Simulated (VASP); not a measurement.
Input of a VASP 6.6.1 run:

File INCAR:

```
PREC = Accurate
ENCUT = 400
EDIFF = 1E-6
ISMEAR = 0
SIGMA = 0.1
LREAL = F
LASPH = T
NELM = 120
ALGO = Normal
ISIF = 2
LWAVE = F
LCHARG = F
LDIPOL = T
IDIPOL = 3
DIPOL = 0.5 0.5 0.500
GGA = PE
IVDW = 12
NBANDS = 15
GGA_COMPAT = F
NELMDL = -8
```

Contents of KPOINTS:

```
regular mesh
0
Gamma
  15 15 1
```

The input POSCAR:

```
SiTeS
1.0
    3.2964999826      0.0000000000      0.0000000000
   -1.6482499913      2.8548527285      0.0000000000
    0.0000000000      0.0000000000     32.0000000000
Si S Te
1 1 1
Direct
    0.0000000000      0.0000000000      0.5093296152
    0.3333333333      0.6666666667      0.5513948046
    0.3333333333      0.6666666667      0.4392755802
```

Potentials or basis: VASP PAW PBE potentials, release 64 (Si, S, Te).

Launch:

```sh
$ cat potpaw_PBE.64/Si/POTCAR potpaw_PBE.64/S/POTCAR potpaw_PBE.64/Te/POTCAR > POTCAR
$ mpirun -np 1 vasp_std > vasp.out
```

(1) Predict the dispersion energy per atom.

(2) Estimate the band gap on the k mesh.

(3) Estimate the largest force.

## Answers

(1) -0.299 eV.

(2) zero (bands 8 and 9 overlap by 3.67 eV).

(3) 0.235 eV/Å.

Caveat: spin-orbit coupling is left out, which moves the levels of the heavy elements.

Timing: the PBE+D3(BJ) single point behind this (3 atoms in its input) took 4.3 min of wall time on one MPI rank of Intel Xeon (Emerald Rapids). The host was shared, so the time is rough.
